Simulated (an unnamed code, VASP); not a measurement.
**One calculation of Rh, two programs**

Contents of INCAR:

```
SYSTEM = Rh
PREC     = Accurate       ! precision mode
ENCUT    = 520            ! plane-wave cutoff, eV
EDIFF    = 1E-6           ! SCF threshold, eV
ISMEAR   = 0              ! smearing method
SIGMA    = 0.15           ! smearing width, eV
LREAL    = .False.        ! projectors in reciprocal space
LASPH    = .True.         ! aspherical terms in the spheres
NELM     = 100            ! most SCF steps
ALGO     = Fast           ! electronic algorithm
ISIF     = 2              ! what is computed and relaxed
LWAVE    = .False.        ! write WAVECAR
LCHARG   = .True.         ! write CHGCAR
GGA      = PS             ! functional
LELF     = .True.         ! ELF
LVHAR    = .True.       
NBANDS   = 22             ! bands
```

Contents of KPOINTS:

```
Automatic mesh
0
Gamma
  21 21 12
  0 0 0
```

Contents of POSCAR:

```
Rh
1.0
    2.6177457795      0.0000000000      0.0000000000
   -1.3088728898      2.2670343457      0.0000000000
    0.0000000000      0.0000000000      4.5677046107
Rh
2
Direct
    0.6666666667      0.3333333333      0.7500000000
    0.3333333333      0.6666666667      0.2500000000
```

Input for the unnamed code:

```yaml
crystal:
  lattice:
    - [2.6177457795, 0.0, 0.0]
    - [-1.3088728898, 2.2670343457, 0.0]
    - [0.0, 0.0, 4.5677046107]
  atoms:
    - { symbol: Rh, position: [0.6666666667, 0.3333333333, 0.75] }
    - { symbol: Rh, position: [0.3333333333, 0.6666666667, 0.25] }
basis:
  ecutwfc: 420
kpoints:
  mp_grid: { grid: [21, 21, 12] }
hamiltonian:
  xc: pbesol
  pseudopotentials: { kind: paw, paw: { folder: soft_1 } }
scf:
  occupations: { method: gaussian, width: 0.15 }
output:
  forces: true
  stress: true
  eigenvalues: true
```

Alike in both runs: task single point; functional PBEsol; k mesh 21 × 21 × 12; occupations gaussian, width 0.15 eV; no spin polarisation.

|  | VASP | unnamed code |
| --- | --- | --- |
| version | VASP 6.6.1 | unnamed code |
| potentials or method | VASP PAW PBE potentials, release 64 (Rh_pv) | scalar-relativistic, plane waves, PAW |
| plane-wave cutoff (eV) | 520 | 420 |
| valence electrons in the cell | 30 | 34 |

|  | VASP | unnamed code | unnamed code less VASP |
| --- | --- | --- | --- |
| gap on the k mesh at the Fermi level (eV) | none | none | - |
| pressure (GPa) | 1.6 | 1.7 | +0.16 |
| traceless stress, the component that is largest in VASP (GPa) | -15.53 | -15.57 | -0.036 |

VASP's potentials were made for PBE, not for PBEsol, and the unnamed code warns of the same on its side. A gap of «none» marks a metal or a gap that the smearing closes. With one functional, cell and mesh, what is left measures potentials, basis and numerics. VASP's potentials hold 30 valence electrons a cell and the unnamed code's 34, so a difference there can come from the potentials and not from the codes.

Cost of the runs:

- unnamed code: 15 s of wall time on 1 thread of an Arm Neoverse N1, started by `dft run input.yaml --threads 1 --pin off --max-ram 2048MiB --backend cpu --events-out ev --progress --plain --runs-dir out`.

Each time is that of a single run on a shared host, so it is rough. A time includes anything else that the run computed. The unnamed code was a development build. These times show the scale of the cost.
